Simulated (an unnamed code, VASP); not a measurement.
**BN: VASP beside the unnamed code**

```
B N
1.0
     2.48333    0.00000    0.00000
    -1.24167    2.15063    0.00000
     0.00000    0.00000    6.83262
B N
2 2
Direct
  0.33333 0.66667 0.25000
  0.66667 0.33333 0.75000
  0.33333 0.66667 0.75000
  0.66667 0.33333 0.25000
```

Alike in both runs: functional r2SCAN; k mesh 12 × 12 × 4; occupations fermi-dirac, width 0.02 eV; no spin polarisation.

The unnamed code relaxed the structure, and its values are those at the end. VASP's run is a single point on that final structure, the one shown.

|  | VASP | unnamed code |
| --- | --- | --- |
| version | VASP 6.6.1 | unnamed code |
| potentials or method | VASP PAW PBE potentials, release 64 (B, N) | PAW plane waves |
| plane-wave cutoff (eV) | 660 | 500 |
| valence electrons in the cell | 16 | 16 |

The unnamed code gave:

- gap on the k mesh at the Fermi level (eV): 4.91
- pressure (GPa): 5.0

Q: Estimate VASP's values.

A: gap on the k mesh at the Fermi level (eV): 4.95; pressure (GPa): 5.7.

VASP's potentials were made for PBE, not for r2SCAN. The unnamed code's warnings: stress scf threshold loose.

How long it took:

|  | VASP | unnamed code |
| --- | --- | --- |
| wall time | not given | 6.7 s |
| run on | 1 core | 2 threads |
| processor | Intel Xeon 8259CL | Intel Xeon 6975P-C (Granite Rapids) |
| launch command | `mpirun -np 1 vasp_std > vasp.out` | `dft run input.yaml --threads 2 --pin off --max-ram 5120MiB --backend cpu --events-out ev --progress --plain --runs-dir out` |

Each run was timed once on a shared host, so it is rough. The unnamed code's time covers its whole relaxation. The unnamed code was a development build.
